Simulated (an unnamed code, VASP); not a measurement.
## PbO in VASP and in the unnamed code

```xyz
4
Lattice="3.9306 0.0000 0.0000 0.0000 3.9306 0.0000 0.0000 0.0000 5.1021" Properties=species:S:1:pos:R:3 pbc="T T T"
Pb    0.0000    1.9653    1.2027
Pb    1.9653    0.0000    3.8994
O     0.0000    0.0000    0.0000
O     1.9653    1.9653    0.0000
```

Change from the starting cell: epitaxial_xy strain -1.2%.

Alike in both runs: task single point; functional r2SCAN; k mesh 6 × 6 × 6; no spin polarisation.

|  | VASP | unnamed code |
| --- | --- | --- |
| version | VASP 6.6.1 | unnamed code |
| potentials or method | VASP PAW PBE potentials, release 64 (Pb_d, O) | plane waves, PAW |
| plane-wave cutoff (eV) | 520 | 500 |
| occupations | gaussian, width 0.01 eV | fixed |
| valence electrons in the cell | 40 | 40 |

```tsv
	VASP	unnamed code	unnamed code less VASP
gap on the k mesh at the Fermi level (eV)	1.45	1.45	0.000
pressure (GPa)	2.8	2.3	-0.53
traceless stress, the component that is largest in VASP (GPa)	-1.14	-1.04	+0.099
rms of the force components (eV/Å)	0.041	0.006	-0.0351
```

VASP's potentials were made for PBE, not for r2SCAN. Atom by atom the forces differ by 0.048 eV/Å (rms over components).

Spin-orbit coupling is off throughout.

How long it took:

|  | VASP | unnamed code |
| --- | --- | --- |
| wall time | not given | 3 s |
| run on | 1 core | 4 threads |
| processor | Intel Xeon Platinum 8259CL (Skylake/Cascade Lake) | Arm Neoverse V2 |
| launch command | `mpirun -np 1 vasp_std > vasp.out` | `dft run input.yaml --threads 4 --pin off --max-ram 5529MiB --backend cpu --events-out ev --progress --plain --runs-dir out` |

Each run was timed once on a host shared with other jobs, which can slow it. A run may also have computed things that aren't shown. The unnamed code was a development build.
